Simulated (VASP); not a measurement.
A run of VASP 6.6.1:

File INCAR:

```
  PREC = Accurate
  ENCUT = 520
  EDIFF = 1E-6
  ISMEAR = 0
  SIGMA = 0.1
  LREAL = False
  LASPH = True
  NELM = 60
  ALGO = Normal
  ISIF = 2
  LWAVE = False
  LCHARG = True
  GGA = PE
  LELF = True
  LVHAR = True
  NBANDS = 20
```

File KPOINTS:

```
Automatic mesh
0
Gamma
  4 4 4
```

File POSCAR:

```
Li3SiN2
1.0
    4.2149283100      0.0000000000      0.0000000000
    0.0000000000      4.2149283100      0.0000000000
    0.0000000000      0.0000000000      4.7031613800
Li Si N
3 1 2
Direct
    0.5000000000      0.5000000000      0.5000000000
    0.0000000000      0.5000000000      0.5000000000
    0.5000000000      0.0000000000      0.5000000000
    0.0000000000      0.0000000000      0.0000000000
    0.0000000000      0.0000000000      0.5000000000
    0.5000000000      0.5000000000      0.0000000000
```

Potentials or basis: VASP PAW PBE potentials, release 64 (Li_sv, Si, N).

The run is started by

```bash
$ cat potpaw_PBE.64/Li_sv/POTCAR potpaw_PBE.64/Si/POTCAR potpaw_PBE.64/N/POTCAR > POTCAR
$ mpirun -np 1 vasp_std > vasp.out
```

Hardware: 1 thread of Intel(R) Xeon(R) Platinum 8559C (Emerald Rapids) (shared host).

Problem. How long does it take, and how much memory?

Solution. Wall time 13 s on 1 thread of Intel(R) Xeon(R) Platinum 8559C (Emerald Rapids) (shared host), peak memory 0.18 GiB. Counts: scf iterations 15, k points 18.
